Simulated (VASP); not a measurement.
# ZrC: relaxation of shape and atoms at fixed volume with PBEsol

The system is ZrC.

```xyz
4
Lattice="3.3724 0.0000 0.0000 -1.6862 2.9206 0.0000 0.0000 0.0000 5.2619" Properties=species:S:1:pos:R:3 pbc="T T T"
Zr    0.0000    1.9471    1.3155
Zr    1.6862    0.9735    3.9464
C     0.0000    0.0000    0.0000
C     0.0000    0.0000    2.6309
```

| Quantity | Value |
| --- | --- |
| Program | VASP 6.6.1 |
| Task | relaxation of shape and atoms at fixed volume |
| Functional | PBEsol |
| Potentials or basis | VASP PAW PBE potentials, release 64 (Zr_sv, C) |
| Cutoff | 600 eV |
| k mesh | 10 × 10 × 6 |
| Occupations | gaussian, width 0.05 eV |
| Spin | no spin polarisation |
| Dipole correction | no |
| Further INCAR settings | ALGO = Normal; EDIFF = 1e-06; IBRION = 2; EDIFFG = -0.01; NSW = 60; ISIF = 4 |

```
Energy gained by relaxing : 0.0 meV/atom
Ionic steps               : 2
Pressure after relaxing   : -4.1 GPa
Band gap on the k mesh    : zero (bands 16 and 17 overlap by 0.93 eV)
```

Stress tensor (GPa, compression positive):
```
-4.18  0.00  0.00
 0.00 -4.18  0.00
 0.00  0.00 -4.09
```

Final structure:
```
CELL_PARAMETERS angstrom
3.37146 0.00000 0.00000
-1.68573 2.91977 0.00000
0.00000 0.00000 5.26492
ATOMIC_POSITIONS crystal
Zr 0.33333 0.66667 0.25000
Zr 0.66667 0.33333 0.75000
C 0.00000 0.00000 0.00000
C 0.00000 0.00000 0.50000
```

Levels at points of the mesh, in eV from the Fermi level:
```csv
k point,band 12,band 13,band 14,band 15,band 16,band 17,band 18,band 19,band 20
"(0.00, 0.00, 0.00)",-2.94,-2.94,-1.20,-1.20,0.83,1.15,1.15,1.57,1.57
"(0.50, 0.00, 0.00)",-3.56,-3.34,-2.96,-1.62,-0.86,1.44,4.08,4.22,4.24
"(0.00, 0.00, 0.50)",-2.83,-2.55,-2.55,-2.55,-2.55,3.36,3.36,3.36,3.36
"(0.50, 0.00, 0.50)",-3.66,-2.88,-2.88,-2.22,-2.22,1.37,1.37,4.02,4.02
```

Run time: 46 s on 1 thread of Intel Xeon 8481C, on a shared host, peak memory 0.22 GiB.

Caveat: the PAW data sets were made with another functional, which shifts forces and pressure a little.
